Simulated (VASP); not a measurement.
# HfS2 in VASP: a series of runs

The runs below take HfS2 through single point, with PBE+D3(BJ).

Everything below comes from runs of VASP 6.6.1. Logs are shortened: lines on timing, memory, paths and dates and some standing lists are left out, and cuts for length are marked.

### 1 The cell of the first run

The cell holds a slab with vacuum, 3 atoms: a = 3.401 Å, b = 3.401 Å, c = 32.000 Å, α = 90.00°, β = 90.00°, γ = 120.00°.

### 2 Single point, PBE+D3(BJ)

The input, INCAR:

```
SYSTEM = HfS2
  PREC = Accurate
  ENCUT = 400
  EDIFF = 1E-6
  ISMEAR = 0
  SIGMA = 0.02
  LREAL = .FALSE.
  LASPH = .TRUE.
  NELM = 120
  ALGO = Normal
  ISIF = 2
  LWAVE = .FALSE.
  LCHARG = .FALSE.
  LDIPOL = .TRUE.
  IDIPOL = 3
  DIPOL = 0.5 0.5 0.500
  GGA = PE
  IVDW = 12
  NBANDS = 18
  GGA_COMPAT = .FALSE.
  NELMDL = -8
```

The input, KPOINTS:

```
regular mesh
0
G
  9 9 1
  0 0 0
```

The input, POSCAR:

```
HfS2
1.0
    3.4010000000      0.0000000000      0.0000000000
   -1.7005000000      2.9453523983      0.0000000000
    0.0000000000      0.0000000000     32.0000000000
Hf S
1 2
Direct
    0.0000000000      0.0000000000      0.5000000000
    0.3333333333      0.6666666667      0.5478437500
    0.6666666667      0.3333333333      0.4521562500
```

Potentials or basis: VASP PAW PBE potentials, release 64 (Hf_pv, S).

The run is started by

```console
$ cat potpaw_PBE.64/Hf_pv/POTCAR potpaw_PBE.64/S/POTCAR > POTCAR
$ mpirun -np 1 vasp_std > vasp.out
```

OUTCAR:

```text
SYSTEM = HfS2
   PREC = Accurate
   ENCUT = 400
   EDIFF = 1E-6
   ISMEAR = 0
   LREAL = .FALSE.
   LASPH = .TRUE.
   NELM = 120
   ISIF = 2
   GGA = PE
   IVDW = 12
   NELMDL = -8
 IVDW          = 12

 ion  position               nearest neighbor table
   1  0.000  0.000  0.500-   2 2.49   3 2.49   3 2.49   2 2.49   3 2.49   2 2.49
   2  0.333  0.667  0.548-   1 2.49   1 2.49   1 2.49
   3  0.667  0.333  0.452-   1 2.49   1 2.49   1 2.49

  LATTYP: Found a hexagonal cell.
 ALAT       =     3.4010000000
 C/A-ratio  =     9.4089973537

  Lattice vectors:

 A1 = (   3.4010000000,   0.0000000000,   0.0000000000)
 A2 = (  -1.7005000000,   2.9453523983,   0.0000000000)
 A3 = (   0.0000000000,   0.0000000000,  32.0000000000)

Analysis of symmetry for initial positions (statically):
=====================================================================
 Subroutine PRICEL returns:
 Original cell was already a primitive cell.

 Routine SETGRP: Setting up the symmetry group for a
 hexagonal supercell.

 Subroutine GETGRP returns: Found 12 space group operations
 (whereof 12 operations were pure point group operations)
 out of a pool of 24 trial point group operations.

The static configuration has the point symmetry D_3d.

Analysis of symmetry for dynamics (positions and initial velocities):
=====================================================================
 Subroutine PRICEL returns:
 Original cell was already a primitive cell.

 Routine SETGRP: Setting up the symmetry group for a
 hexagonal supercell.

 Subroutine GETGRP returns: Found 12 space group operations
 (whereof 12 operations were pure point group operations)
 out of a pool of 24 trial point group operations.

The dynamic configuration has the point symmetry D_3d.

 Subroutine INISYM returns: Found 12 space group operations
 (whereof 12 operations are pure point group operations),
 and found     1 'primitive' translations

----------------------------------------------------------------------------------------

                                     Primitive cell

  volume of cell :     320.5486

  direct lattice vectors                    reciprocal lattice vectors
     3.401000000  0.000000000  0.000000000     0.294031167  0.169758974  0.000000000
    -1.700500000  2.945352398  0.000000000     0.000000000  0.339517947  0.000000000
     0.000000000  0.000000000 32.000000000     0.000000000  0.000000000  0.031250000

  length of vectors
     3.401000000  3.401000000 32.000000000     0.339517947  0.339517947  0.031250000

  position of ions in fractional coordinates (direct lattice)
[... 77 lines left out ...]
   TEBEG  =    0.0;   TEEND  =   0.0 temperature during run
   PSTRESS=    0.0 pullay stress
   NELECT =      22.0000    total number of electrons
   NUPDOWN=      -1.0000    fix difference up-down
   EMIN   =  10.00;   EMAX   =-10.00  energy-range for DOS
   EFERMI =   0.00;   METHOD = LEGACY
   ISMEAR =     0;   SIGMA  =   0.02  broadening in eV -4-tet -1-fermi 0-gaus
   EFERMI_NEDOS =   21; number of points for ismear=-14 and -15
   IALGO  =     38    algorithm
   IMIX   =      4    mixing-type and parameters
     AMIX     =   0.40;   BMIX     =  1.00
     AMIX_MAG =   1.60;   BMIX_MAG =  1.00
  volume/ion in A,a.u.               =     106.85       721.06
  Fermi-wavevector in a.u.,A,eV,Ry     =   0.670272  1.266630  6.112616  0.449265
  Thomas-Fermi vector in A             =   1.745740
   LORBIT       =      0    0 simple, 1 ext, 2 COOP (PROOUT), +10 PAW based schemes
   GGA     = PE    functional components
   LHFCALC =     F    Hartree Fock is set to
   AEXX    =    0.0000 exact exchange contribution
   IVDW    =    12    specifies the selected vdW correction
   LEPSILON=     F    determine dielectric tensor
   LRPA    =     F    only Hartree local field effects (RPA)
 non-spin polarized calculation
 Gauss-broadening in eV      SIGMA  =   0.02
  energy-cutoff  :      400.00
  volume of cell :      320.55
 maximum number of plane-waves:      5901
 NGX is ok and might be reduce to    24
   NGX = 11   NGY = 11   NGZ =105

 dipolmoment           0.000000      0.000000      0.000000 electrons x Angstroem

 number of electron      22.0000008 magnetization

 dipolmoment           0.000000      0.000000     -0.000000 electrons x Angstroem

 Free energy of the ion-electron system (eV)
  ---------------------------------------------------
  ext. energy  EPLUGINS =         0.00000000
  ---------------------------------------------------
  free energy    TOTEN  =       -22.55895276 eV

  energy without entropy =      -22.55895276  energy(sigma->0) =      -22.55895276

 E-fermi :  -3.6832     XC(G=0):  -2.2406

 val. band max:       -3.8213590214   @ k =   0.0000   0.0000   0.0000
 cond. band min:      -3.4148347226   @ k =   0.4444   0.0000   0.0000
 fundamental gap:      0.4065242987
 Fermi energy:        -3.6831868140

 k-point     1 :       0.0000    0.0000    0.0000
  band No.  band energies     occupation
      1     -34.4866      2.00000
      2     -34.3097      2.00000
      3     -34.3097      2.00000
      4     -17.5043      2.00000
      5     -16.0581      2.00000
      6      -8.9516      2.00000
[... 229 lines left out ...]
      5     -15.6667      2.00000
      6      -8.1530      2.00000
[... 10 lines left out ...]
     17       3.8002      0.00000
     18       5.2670      0.00000

------------------------ aborting loop because EDIFF is reached ----------------------------------------

 vacuum level on the upper side and lower side of the slab       (xc-potential included)        -0.006        -0.006

 Edisp (eV)   -0.77174

 E8    (eV) :    -0.3549

  FORCE on cell =-STRESS in cart. coord.  units (eV):
  Direction    XX          YY          ZZ          XY          YZ          ZX
  --------------------------------------------------------------------------------------
  -------------------------------------------------------------------------------------
  Total       4.91757     4.91757     0.57517    -0.00000     0.00000     0.00000
  in kB      24.57917    24.57917     2.87482    -0.00000     0.00000     0.00000
  external pressure =       17.34 kB  Pullay stress =        0.00 kB

 VOLUME and BASIS-vectors are now :
 -----------------------------------------------------------------------------
  energy-cutoff  :      400.00
  volume of cell :      320.55
      direct lattice vectors                 reciprocal lattice vectors
     3.401000000  0.000000000  0.000000000     0.294031167  0.169758974  0.000000000
    -1.700500000  2.945352398  0.000000000     0.000000000  0.339517947  0.000000000
     0.000000000  0.000000000 32.000000000     0.000000000  0.000000000  0.031250000

 POSITION                                       TOTAL-FORCE (eV/Angst)
 -----------------------------------------------------------------------------------
      0.00000      0.00000     16.00000        -0.000000      0.000000      0.000000
     -0.00000      1.96357     17.53100         0.000000     -0.000000      0.197276
      1.70050      0.98178     14.46900        -0.000000      0.000000     -0.197276
 -----------------------------------------------------------------------------------
    total drift:                                0.000000     -0.000000     -0.000000

  FREE ENERGIE OF THE ION-ELECTRON SYSTEM (eV)
  ---------------------------------------------------
  free  energy   TOTEN  =       -23.3306943427 eV

  energy  without entropy=      -23.3306943427  energy(sigma->0) =      -23.33069434

 vacuum level on the upper side and lower side of the slab         1.920         1.920
```

OSZICAR:

```text
N       E                     dE             d eps       ncg     rms          rms(c)
DAV:   1     0.105887352463E+03    0.10589E+03   -0.83843E+03   536   0.707E+02
DAV:   2    -0.110973404941E+02   -0.11698E+03   -0.11193E+03   582   0.160E+02
DAV:   3    -0.238920744466E+02   -0.12795E+02   -0.12743E+02   602   0.533E+01
[... 18 lines left out ...]
DAV:  22    -0.225589404950E+02   -0.18777E-04   -0.56087E-07   458   0.197E-03    0.184E-03
DAV:  23    -0.225589490446E+02   -0.85496E-05   -0.31703E-07   450   0.132E-03    0.360E-04
DAV:  24    -0.225589512944E+02   -0.22497E-05   -0.45416E-08   528   0.603E-04    0.396E-04
DAV:  25    -0.225589523842E+02   -0.10899E-05   -0.20087E-08   446   0.360E-04    0.234E-04
DAV:  26    -0.225589527630E+02   -0.37882E-06   -0.26746E-09   456   0.167E-04
   1 F= -.23330694E+02 E0= -.23330694E+02  d E =-.520678E-24
```

Wall time 3.4 min (1 thread of Intel Xeon (Emerald Rapids), shared host); peak memory 0.35 GiB.

Results:

```
Free energy                : -23.3307 eV
Largest force              : 0.197 eV/Å
Band gap on the k mesh     : 0.41 eV (least direct gap 1.51 eV)
Dispersion energy per atom : -0.257 eV
```

Forces on the atoms (eV/Å):
```
Hf   0.000  0.000  0.000
S    0.000  0.000  0.197
S    0.000  0.000 -0.197
```

Caveat: semilocal functionals underestimate gaps, and a narrow one can read as zero; spin-orbit coupling is left out, which moves the levels of the heavy elements.

### 3 Single point, PBE+D3(BJ)

This run uses another cell than the first one.

The input, INCAR:

```
SYSTEM = HfS2
PREC     = Accurate       ! precision mode
ENCUT    = 400            ! plane-wave cutoff, eV
EDIFF    = 1E-6           ! SCF threshold, eV
ISMEAR   = 0              ! smearing method
SIGMA    = 0.02           ! smearing width, eV
LREAL    = .FALSE.        ! projectors in reciprocal space
LASPH    = .TRUE.         ! aspherical terms in the spheres
NELM     = 120            ! most SCF steps
ALGO     = Normal         ! electronic algorithm
ISIF     = 2              ! what is computed and relaxed
LWAVE    = .FALSE.        ! write WAVECAR
LCHARG   = .FALSE.        ! write CHGCAR
LDIPOL   = .TRUE.       
IDIPOL   = 3            
DIPOL    = 0.5 0.5 0.500
GGA      = PE             ! functional
IVDW     = 12             ! dispersion correction
NBANDS   = 18             ! bands
GGA_COMPAT= .FALSE.      
NELMDL   = -8
```

KPOINTS is that of step 2.

The input, POSCAR:

```
HfS2
1.0
    3.4740000000      0.0000000000      0.0000000000
   -1.7370000000      3.0085722527      0.0000000000
    0.0000000000      0.0000000000     32.0000000000
Hf S
1 2
Direct
    0.0000000000      0.0000000000      0.5000000000
    0.3333333333      0.6666666667      0.5419375000
    0.6666666667      0.3333333333      0.4580625000
```

Potentials or basis: VASP PAW PBE potentials, release 64 (Hf_pv, S).

The run is started by

```console
$ cat potpaw_PBE.64/Hf_pv/POTCAR potpaw_PBE.64/S/POTCAR > POTCAR
$ mpirun -np 1 vasp_std > vasp.out
```

OUTCAR:

```text
SYSTEM = HfS2
   PREC = Accurate
   ENCUT = 400
   EDIFF = 1E-6
   ISMEAR = 0
   LREAL = .FALSE.
   LASPH = .TRUE.
   NELM = 120
   ISIF = 2
   GGA = PE
   IVDW = 12
   NELMDL = -8
 IVDW          = 12

 ion  position               nearest neighbor table
   1  0.000  0.000  0.500-   2 2.41   3 2.41   2 2.41   3 2.41   3 2.41   2 2.41
   2  0.333  0.667  0.542-   1 2.41   1 2.41   1 2.41
   3  0.667  0.333  0.458-   1 2.41   1 2.41   1 2.41

  LATTYP: Found a hexagonal cell.
 ALAT       =     3.4740000000
 C/A-ratio  =     9.2112838227

  Lattice vectors:

 A1 = (   3.4740000000,   0.0000000000,   0.0000000000)
 A2 = (  -1.7370000000,   3.0085722527,   0.0000000000)
 A3 = (   0.0000000000,   0.0000000000,  32.0000000000)

Analysis of symmetry for initial positions (statically):
=====================================================================
 Subroutine PRICEL returns:
 Original cell was already a primitive cell.

 Routine SETGRP: Setting up the symmetry group for a
 hexagonal supercell.

 Subroutine GETGRP returns: Found 12 space group operations
 (whereof 12 operations were pure point group operations)
 out of a pool of 24 trial point group operations.

The static configuration has the point symmetry D_3d.

Analysis of symmetry for dynamics (positions and initial velocities):
=====================================================================
 Subroutine PRICEL returns:
 Original cell was already a primitive cell.

 Routine SETGRP: Setting up the symmetry group for a
 hexagonal supercell.

 Subroutine GETGRP returns: Found 12 space group operations
 (whereof 12 operations were pure point group operations)
 out of a pool of 24 trial point group operations.

The dynamic configuration has the point symmetry D_3d.

 Subroutine INISYM returns: Found 12 space group operations
 (whereof 12 operations are pure point group operations),
 and found     1 'primitive' translations

----------------------------------------------------------------------------------------
[... 107 lines left out ...]
   GGA     = PE    functional components
   LHFCALC =     F    Hartree Fock is set to
   AEXX    =    0.0000 exact exchange contribution
   IVDW    =    12    specifies the selected vdW correction
   LEPSILON=     F    determine dielectric tensor
   LRPA    =     F    only Hartree local field effects (RPA)
 non-spin polarized calculation
 Gauss-broadening in eV      SIGMA  =   0.02
  energy-cutoff  :      400.00
  volume of cell :      334.46
 maximum number of plane-waves:      6113
 NGX is ok and might be reduce to    24
   NGX = 11   NGY = 11   NGZ =105

 number of electron      21.9999998 magnetization

 dipolmoment           0.000000      0.000000     -0.000000 electrons x Angstroem

 Free energy of the ion-electron system (eV)
  ---------------------------------------------------
  ext. energy  EPLUGINS =         0.00000000
  ---------------------------------------------------
  free energy    TOTEN  =       -22.29316803 eV

  energy without entropy =      -22.29316803  energy(sigma->0) =      -22.29316803

 E-fermi :  -4.0922     XC(G=0):  -2.1307

 val. band max:       -4.2382441731   @ k =   0.0000   0.0000   0.0000
 cond. band min:      -2.9933036281   @ k =   0.4444   0.0000   0.0000
 fundamental gap:      1.2449405450
 Fermi energy:        -4.0921756615

 k-point     1 :       0.0000    0.0000    0.0000
  band No.  band energies     occupation
      1     -34.5042      2.00000
      2     -34.3200      2.00000
      3     -34.3200      2.00000
      4     -17.9314      2.00000
      5     -15.9549      2.00000
      6      -8.9496      2.00000
[... 229 lines left out ...]
      5     -16.0099      2.00000
      6      -8.4904      2.00000
[... 10 lines left out ...]
     17       4.5886      0.00000
     18       4.9240      0.00000

------------------------ aborting loop because EDIFF is reached ----------------------------------------

 vacuum level on the upper side and lower side of the slab       (xc-potential included)        -0.006        -0.006

 Edisp (eV)   -0.76645

 E8    (eV) :    -0.3521

  FORCE on cell =-STRESS in cart. coord.  units (eV):
  Direction    XX          YY          ZZ          XY          YZ          ZX
  --------------------------------------------------------------------------------------
  -------------------------------------------------------------------------------------
  Total       7.45258     7.45258     6.95845     0.00000    -0.00000     0.00000
  in kB      35.70072    35.70072    33.33366     0.00000    -0.00000     0.00000
  external pressure =       34.91 kB  Pullay stress =        0.00 kB

 VOLUME and BASIS-vectors are now :
 -----------------------------------------------------------------------------
  energy-cutoff  :      400.00
  volume of cell :      334.46
      direct lattice vectors                 reciprocal lattice vectors
     3.474000000  0.000000000  0.000000000     0.287852619  0.166191787  0.000000000
    -1.737000000  3.008572253  0.000000000     0.000000000  0.332383575  0.000000000
     0.000000000  0.000000000 32.000000000     0.000000000  0.000000000  0.031250000

 POSITION                                       TOTAL-FORCE (eV/Angst)
 -----------------------------------------------------------------------------------
      0.00000      0.00000     16.00000         0.000000      0.000000      0.000000
     -0.00000      2.00571     17.34200         0.000000     -0.000000      2.604097
      1.73700      1.00286     14.65800        -0.000000      0.000000     -2.604097
 -----------------------------------------------------------------------------------
    total drift:                                0.000000     -0.000000     -0.000000

  FREE ENERGIE OF THE ION-ELECTRON SYSTEM (eV)
  ---------------------------------------------------
  free  energy   TOTEN  =       -23.0596148564 eV

  energy  without entropy=      -23.0596148564  energy(sigma->0) =      -23.05961486

 vacuum level on the upper side and lower side of the slab         1.835         1.835
```

OSZICAR:

```text
N       E                     dE             d eps       ncg     rms          rms(c)
DAV:   1     0.113131132850E+03    0.11313E+03   -0.82769E+03   536   0.700E+02
DAV:   2    -0.956355570500E+01   -0.12269E+03   -0.11733E+03   588   0.157E+02
DAV:   3    -0.236591102937E+02   -0.14096E+02   -0.14053E+02   600   0.542E+01
[... 18 lines left out ...]
DAV:  22    -0.222931421114E+02   -0.22921E-04   -0.55584E-07   508   0.302E-03    0.223E-03
DAV:  23    -0.222931587300E+02   -0.16619E-04   -0.47478E-07   454   0.204E-03    0.122E-03
DAV:  24    -0.222931644225E+02   -0.56926E-05   -0.16173E-07   496   0.136E-03    0.362E-03
DAV:  25    -0.222931671567E+02   -0.27341E-05   -0.63094E-08   470   0.717E-04    0.109E-03
DAV:  26    -0.222931680264E+02   -0.86975E-06   -0.16458E-08   484   0.472E-04
   1 F= -.23059615E+02 E0= -.23059615E+02  d E =-.190407E-26
```

Wall time 2.2 min (1 thread of Intel Xeon 8481C, shared host); peak memory 0.33 GiB.

Results:

* Free energy: -23.0596 eV
* Largest force: 2.604 eV/Å
* Band gap on the k mesh: 1.24 eV (least direct gap 1.97 eV)
* Dispersion energy per atom: -0.255 eV

Forces on the atoms (eV/Å):
```
Hf   0.000  0.000  0.000
S    0.000  0.000  2.604
S    0.000  0.000 -2.604
```

Levels at points of the mesh, in eV from the valence-band top:
| k point | band 8 | band 9 | band 10 | band 11 | band 12 | band 13 | band 14 | band 15 |
| --- | --- | --- | --- | --- | --- | --- | --- | --- |
| (0.00, 0.00, 0.00) | -3.32 | -1.13 | 0.00 | 0.00 | 1.97 | 1.97 | 3.11 | 5.50 |

Caveat: spin-orbit coupling is left out, which moves the levels of the heavy elements.
